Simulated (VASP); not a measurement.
# Ce (Fm-3m) in VASP: a series of runs

The runs below take Ce through single point, with BLYP.

Everything below comes from runs of VASP 6.6.1. Logs are shortened: lines on timing, memory, paths and dates and some standing lists are left out, and cuts for length are marked.

### Step 1. The cell of the first run

Symmetry: Fm-3m, No. 225, cubic system. Conventional cell: a = 5.025 Å, b = 5.025 Å, c = 5.025 Å, α = 90.00°, β = 90.00°, γ = 90.00°. Ce (site symmetry m-3m) has 12 Ce at 3.55 Å within 4.7 Å.

### Step 2. Single point, BLYP (31.73 Å³/atom)

Contents of INCAR:

```
PREC     = Accurate       # precision mode
ENCUT    = 500            # plane-wave cutoff, eV
EDIFF    = 1E-6           # SCF threshold, eV
ISMEAR   = -1             # smearing method
SIGMA    = 0.1            # smearing width, eV
LREAL    = F              # projectors in reciprocal space
LASPH    = T              # aspherical terms in the spheres
NELM     = 200            # most SCF steps
ALGO     = Normal         # electronic algorithm
ISIF     = 2              # what is computed and relaxed
LWAVE    = F              # write WAVECAR
LCHARG   = T              # write CHGCAR
GGA      = B5             # functional
ALDAX    = 1.0          
AGGAX    = 1.0          
AGGAC    = 1.0          
ALDAC    = 0.0          
LELF     = T              # ELF
LVHAR    = T            
NBANDS   = 12             # bands
GGA_COMPAT= F            
LMAXMIX  = 6              # l up to which the mixer works
```

Contents of KPOINTS:

```
Automatic mesh
0
Gamma
  14 14 14
```

Contents of POSCAR:

```
Ce
1.0
    0.0000000000      2.5127183737      2.5127183737
    2.5127183737      0.0000000000      2.5127183737
    2.5127183737      2.5127183737      0.0000000000
Ce
1
Direct
    0.0000000000      0.0000000000      0.0000000000
```

Potentials or basis: VASP PAW PBE potentials, release 64 (Ce).

The run is started by

```console
cat potpaw_PBE.64/Ce/POTCAR > POTCAR
mpirun -np 1 vasp_std > vasp.out
```

OUTCAR:

```text
PREC = Accurate
   ENCUT = 500
   EDIFF = 1E-6
   ISMEAR = -1
   LREAL = F
   LASPH = T
   NELM = 200
   ISIF = 2
   GGA = B5

 ion  position               nearest neighbor table
   1  0.000  0.000  0.000-

  LATTYP: Found a face centered cubic cell.
 ALAT       =     5.0254367474

  Lattice vectors:

 A1 = (   0.0000000000,   2.5127183737,   2.5127183737)
 A2 = (   2.5127183737,   0.0000000000,   2.5127183737)
 A3 = (   2.5127183737,   2.5127183737,   0.0000000000)

Analysis of symmetry for initial positions (statically):
=====================================================================
 Subroutine PRICEL returns:
 Original cell was already a primitive cell.

 Routine SETGRP: Setting up the symmetry group for a
 face centered cubic supercell.

 Subroutine GETGRP returns: Found 48 space group operations
 (whereof 48 operations were pure point group operations)
 out of a pool of 48 trial point group operations.

The static configuration has the point symmetry O_h .

Analysis of symmetry for dynamics (positions and initial velocities):
=====================================================================
 Subroutine PRICEL returns:
 Original cell was already a primitive cell.

 Routine SETGRP: Setting up the symmetry group for a
 face centered cubic supercell.

 Subroutine GETGRP returns: Found 48 space group operations
 (whereof 48 operations were pure point group operations)
 out of a pool of 48 trial point group operations.

The dynamic configuration has the point symmetry O_h .

 Subroutine INISYM returns: Found 48 space group operations
 (whereof 48 operations are pure point group operations),
 and found     1 'primitive' translations

----------------------------------------------------------------------------------------

                                     Primitive cell

  volume of cell :      31.7294

  direct lattice vectors                    reciprocal lattice vectors
     0.000000000  2.512718374  2.512718374    -0.198987680  0.198987680  0.198987680
     2.512718374  0.000000000  2.512718374     0.198987680 -0.198987680  0.198987680
     2.512718374  2.512718374  0.000000000     0.198987680  0.198987680 -0.198987680

  length of vectors
     3.553520403  3.553520403  3.553520403     0.344656772  0.344656772  0.344656772

  position of ions in fractional coordinates (direct lattice)
     0.000000000  0.000000000  0.000000000

  ion indices of the primitive-cell ions
   primitive index   ion index
                 1           1

----------------------------------------------------------------------------------------

 KPOINTS: Automatic mesh

Automatic generation of k-mesh.
 Grid dimensions read from file:
 generate k-points for:   14   14   14

 Generating k-lattice:

  Cartesian coordinates                     Fractional coordinates (reciprocal lattice)
    -0.014213406  0.014213406  0.014213406     0.071428571  0.000000000  0.000000000
     0.014213406 -0.014213406  0.014213406     0.000000000  0.071428571  0.000000000
     0.014213406  0.014213406 -0.014213406     0.000000000  0.000000000  0.071428571

  Length of vectors
     0.024618341  0.024618341  0.024618341

  Shift w.r.t. Gamma in fractional coordinates (k-lattice)
     0.000000000  0.000000000  0.000000000

 Subroutine IBZKPT returns following result:
 ===========================================

 Found    104 irreducible k-points:

 Following reciprocal coordinates:
            Coordinates               Weight
  0.000000  0.000000  0.000000      1.000000
  0.071429  0.000000  0.000000      8.000000
  0.142857  0.000000  0.000000      8.000000
  0.214286  0.000000  0.000000      8.000000
  0.285714  0.000000  0.000000      8.000000
  0.357143  0.000000  0.000000      8.000000
[... 16 lines left out ...]
  0.214286  0.142857  0.000000     24.000000
  0.285714  0.142857  0.000000     24.000000
 [... further k-points ...]
   k-points           NKPTS =    104   k-points in BZ     NKDIM =    104   number of bands    NBANDS=     12
   number of dos      NEDOS =    301   number of ions     NIONS =      1
   total plane-waves  NPLWV =  21952
   dimension x,y,z NGX =    28 NGY =   28 NGZ =   28
   dimension x,y,z NGXF=    56 NGYF=   56 NGZF=   56
   ions per type =               1
   NGX,Y,Z   is equivalent  to a cutoff of  13.10, 13.10, 13.10 a.u.
   NGXF,Y,Z  is equivalent  to a cutoff of  26.20, 26.20, 26.20 a.u.
 SYSTEM =  unknown system
   PREC   = accura    normal or accurate (medium, high low for compatibility)
   ISTART =      0    job   : 0-new  1-cont  2-samecut
   ICHARG =      2    charge: 1-file 2-atom 10-const
   ISPIN  =      1    spin polarized calculation?
   LNONCOLLINEAR =      F non collinear calculations
   LSORBIT =      F    spin-orbit coupling
   LASPH  =      T    aspherical Exc in radial PAW
   ENCUT  =  500.0 eV  36.75 Ry    6.06 a.u.   6.48  6.48  6.48*2*pi/ulx,y,z
   NELM   =    200;   NELMIN=  2; NELMDL= -5     # of ELM steps
   EDIFF  = 0.1E-05   stopping-criterion for ELM
   LREAL  =      F    real-space projection
   EDIFFG = 0.1E-04   stopping-criterion for IOM
   NSW    =      0    number of steps for IOM
   IBRION =     -1    ionic relax: 0-MD 1-quasi-New 2-CG
   NFREE  =      0    steps in history (QN), initial steepest desc. (CG)
   ISIF   =      2    stress and relaxation
   ISYM   =      2    0-nonsym 1-usesym 2-fastsym
   POTIM  = 0.5000    time-step for ionic-motion
   TEBEG  =    0.0;   TEEND  =   0.0 temperature during run
   PSTRESS=    0.0 pullay stress
   NELECT =      12.0000    total number of electrons
   NUPDOWN=      -1.0000    fix difference up-down
   EMIN   =  10.00;   EMAX   =-10.00  energy-range for DOS
   EFERMI =   0.00;   METHOD = LEGACY
   ISMEAR =    -1;   SIGMA  =   0.10  broadening in eV -4-tet -1-fermi 0-gaus
   EFERMI_NEDOS =   21; number of points for ismear=-14 and -15
   IALGO  =     38    algorithm
   IMIX   =      4    mixing-type and parameters
     AMIX     =   0.40;   BMIX     =  1.00
     AMIX_MAG =   1.60;   BMIX_MAG =  1.00
  volume/ion in A,a.u.               =      31.73       214.12
  Fermi-wavevector in a.u.,A,eV,Ry     =   1.183899  2.237245 19.070165  1.401618
  Thomas-Fermi vector in A             =   2.320124
   LORBIT       =      0    0 simple, 1 ext, 2 COOP (PROOUT), +10 PAW based schemes
   GGA     = B5    functional components
   LHFCALC =     F    Hartree Fock is set to
   AEXX    =    0.0000 exact exchange contribution
   IVDW    =     0    specifies the selected vdW correction
   LEPSILON=     F    determine dielectric tensor
   LRPA    =     F    only Hartree local field effects (RPA)
 non-spin polarized calculation
  energy-cutoff  :      500.00
  volume of cell :       31.73
 maximum number of plane-waves:       825
 NGX is ok and might be reduce to    28

 number of electron      12.0000000 magnetization

 Free energy of the ion-electron system (eV)
  ---------------------------------------------------
  ext. energy  EPLUGINS =         0.00000000
  ---------------------------------------------------
  free energy    TOTEN  =        -4.81843943 eV

  energy without entropy =       -4.67196832  energy(sigma->0) =       -4.74520388

 E-fermi :   8.1258     XC(G=0):  -9.8402

 val. band max:        8.1247311292   @ k =  -0.3571   0.0714   0.0000
 cond. band min:       8.1329883636   @ k =   0.5000   0.0000   0.0000
 fundamental gap:      0.0082572343
 Fermi energy:         8.1257783041

 k-point     1 :       0.0000    0.0000    0.0000
  band No.  band energies     occupation
      1     -26.4837      2.00000
      2      -8.3816      2.00000
      3      -8.3816      2.00000
      4      -8.3816      2.00000
      5       5.0767      2.00000
      6       8.0483      1.36899
      7       8.4679      0.06328
      8       8.4679      0.06328
      9       8.4679      0.06328
     10       9.0492      0.00020
     11       9.0492      0.00020
     12       9.0492      0.00020

 k-point     2 :       0.0714    0.0000    0.0000
  band No.  band energies     occupation
      1     -26.4707      2.00000
      2      -8.4832      2.00000
      3      -8.3933      2.00000
      4      -8.3933      2.00000
      5       5.2562      2.00000
      6       8.0102      1.52097
      7       8.4546      0.07194
      8       8.4751      0.05902
      9       8.4751      0.05902
     10       8.9702      0.00043
     11       8.9702      0.00043
     12       9.0501      0.00019

 k-point     3 :       0.1429    0.0000    0.0000
  band No.  band energies     occupation
      1     -26.4338      2.00000
      2      -8.7584      2.00000
      3      -8.4256      2.00000
      4      -8.4256      2.00000
      5       5.7268      2.00000
      6       7.9342      1.74333
      7       8.4162      0.10389
      8       8.4969      0.04775
      9       8.4969      0.04775
     10       8.8409      0.00157
     11       8.8409      0.00157
     12       9.0524      0.00019
[... 286 lines left out ...]
 k-point    23 :       0.2143    0.1429    0.0000
  band No.  band energies     occupation
      1     -26.3766      2.00000
      2      -8.9898      2.00000
      3      -8.5688      2.00000
      4      -8.5542      2.00000
      5       6.4207      2.00000
      6       7.6975      1.97276
      7       8.2934      0.31511
      8       8.5549      0.02701
      9       8.5553      0.02691
     10       8.7752      0.00302
     11       8.7856      0.00272
     12       8.9195      0.00071

 k-point    24 :       0.2857    0.1429    0.0000
  band No.  band energies     occupation
      1     -26.3233      2.00000
      2      -9.3145      2.00000
      3      -8.6267      2.00000
      4      -8.6102      2.00000
      5       6.8370      1.99999
      6       7.7454      1.95640
      7       8.2141      0.58505
      8       8.5951      0.01814
      9       8.6036      0.01669
     10       8.7065      0.00600
     11       8.7348      0.00452
     12       8.9171      0.00073

 [... further k-points ...]

------------------------ aborting loop because EDIFF is reached ----------------------------------------

  FORCE on cell =-STRESS in cart. coord.  units (eV):
  Direction    XX          YY          ZZ          XY          YZ          ZX
  --------------------------------------------------------------------------------------
  -------------------------------------------------------------------------------------
  Total       -0.2723006     -0.2723006     -0.2723006     -0.0000000      0.0000000      0.0000000
  in kB      -13.7498415    -13.7498415    -13.7498415     -0.0000000      0.0000000      0.0000000
  external PRESSURE =     -13.7498415 kB  Pullay stress =       0.0000000 kB

 VOLUME and BASIS-vectors are now :
 -----------------------------------------------------------------------------
  energy-cutoff  :      500.00
  volume of cell :       31.73
      direct lattice vectors                 reciprocal lattice vectors
     0.000000000  2.512718374  2.512718374    -0.198987680  0.198987680  0.198987680
     2.512718374  0.000000000  2.512718374     0.198987680 -0.198987680  0.198987680
     2.512718374  2.512718374  0.000000000     0.198987680  0.198987680 -0.198987680

 POSITION                                       TOTAL-FORCE (eV/Angst)
 -----------------------------------------------------------------------------------
      0.00000      0.00000      0.00000         0.000000     -0.000000      0.000000
 -----------------------------------------------------------------------------------
    total drift:                                0.000000     -0.000000     -0.000000

  FREE ENERGIE OF THE ION-ELECTRON SYSTEM (eV)
  ---------------------------------------------------
  free  energy   TOTEN  =        -4.8184394348 eV

  energy  without entropy=       -4.6719683237  energy(sigma->0) =       -4.74520388
```

Run time: 62 s. Hardware: 1 thread of Intel Xeon 8481C, shared host; peak memory 0.2 GiB.

What came out:

```
Free energy            : -4.8184 eV
Pressure               : -1.4 GPa
Band gap on the k mesh : zero (bands 6 and 7 overlap by 0.32 eV)
```

Caveat: the PAW data sets were made with another functional, which shifts forces and pressure a little; spin-orbit coupling is left out, which moves the levels of the heavy elements; semilocal functionals describe open f shells poorly, which spoils levels, moments and volumes. Spin polarisation is off, so any magnetic state and its effect on volume and gap are missing.

### Step 3. Single point, BLYP (26.85 Å³/atom)

This run uses another cell than the first one, of 26.85 Å³/atom.

Contents of INCAR:

```
SYSTEM = Ce
AGGAC = 1.0 ; AGGAX = 1.0
ALDAC = 0.0 ; ALDAX = 1.0
ALGO = Normal ; EDIFF = 1E-6
ENCUT = 500 ; GGA = B5
GGA_COMPAT = .False. ; ISIF = 2
ISMEAR = -1 ; LASPH = .True.
LCHARG = .False. ; LMAXMIX = 6
LREAL = .False. ; LWAVE = .False.
NBANDS = 12 ; NELM = 200
PREC = Accurate ; SIGMA = 0.1
```

Contents of KPOINTS:

```
k-points
0
Gamma
  14 14 14
  0 0 0
```

Contents of POSCAR:

```
Ce
1.0
    0.0000000000      2.3766228030      2.3766228030
    2.3766228030      0.0000000000      2.3766228030
    2.3766228030      2.3766228030      0.0000000000
Ce
1
Direct
    0.0000000000      0.0000000000      0.0000000000
```

Potentials or basis: VASP PAW PBE potentials, release 64 (Ce).

The run is started by

```console
cat potpaw_PBE.64/Ce/POTCAR > POTCAR
mpirun -np 1 vasp_std > vasp.out
```

It took 77 s on 1 thread of Intel Xeon 8481C, shared host; peak memory 0.19 GiB.

The run converged. Its results:

| Quantity | Value |
| --- | --- |
| Free energy | -4.7753 eV |
| Pressure | 4.3 GPa |
| Band gap on the k mesh | zero (bands 6 and 7 overlap by 0.38 eV) |

Levels at points of the mesh, in eV from the Fermi level:
| k point | band 4 | band 5 | band 6 | band 7 | band 8 | band 9 |
| --- | --- | --- | --- | --- | --- | --- |
| (0.00, 0.00, 0.00) | -16.03 | -2.74 | -0.20 | 0.39 | 0.39 | 0.39 |
| (0.50, 0.00, 0.00) | -16.37 | -2.00 | -0.09 | 0.49 | 0.49 | 0.73 |
| (0.50, 0.50, 0.00) | -17.01 | -2.76 | -2.16 | 0.55 | 0.65 | 0.65 |

Caveat: the cell stands under pressure; the PAW data sets were made with another functional, which shifts forces and pressure a little; spin-orbit coupling is left out, which moves the levels of the heavy elements; semilocal functionals describe open f shells poorly, which spoils levels, moments and volumes. Spin polarisation is off, so any magnetic state and its effect on volume and gap are missing.
